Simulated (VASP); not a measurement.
A run of VASP 6.6.1 is set up as follows.

Contents of INCAR:

```
SYSTEM = Hf
  PREC = Accurate
  ENCUT = 400
  EDIFF = 1E-8
  ISMEAR = -1
  SIGMA = 0.05
  LREAL = .FALSE.
  LASPH = .TRUE.
  NELM = 120
  ALGO = Normal
  ISIF = 2
  LWAVE = .FALSE.
  LCHARG = .FALSE.
  GGA = PE
  LEFG = .TRUE.
  NBANDS = 11
  GGA_COMPAT = .FALSE.
```

Contents of KPOINTS:

```
regular mesh
0
G
  13 13 13
  0 0 0
```

File POSCAR:

```
Hf
1.0
    0.0000000000      2.2312730889      2.2648257190
    2.2312730889      0.0000000000      2.2648257190
    2.2312730889      2.2312730889      0.0000000000
Hf
1
Direct
    0.0000000000      0.0000000000      0.0000000000
```

Potentials or basis: VASP PAW PBE potentials, release 64 (Hf_pv).

The run is started by

```sh
$ cat potpaw_PBE.64/Hf_pv/POTCAR > POTCAR
$ mpirun -np 1 vasp_std > vasp.out
```

What does it give for the pressure?

-0.5 GPa.

Predict the band gap on the k mesh.

zero (band 5 reaches 5.97 eV, above the bottom of band 6 at 4.08 eV).

Stress tensor (GPa, compression positive):
```
-0.22  0.00  0.00
 0.00 -0.22  0.00
 0.00  0.00 -1.05
```

Caveat: without QUAD_EFG the Cq values of the log hold for a quadrupole moment of 1 mb, not for the nuclei; spin-orbit coupling is left out, which moves the levels of the heavy elements.

The VASP run behind this needed 47 s on one MPI rank of Intel Xeon 8259CL. The host was shared with other jobs.
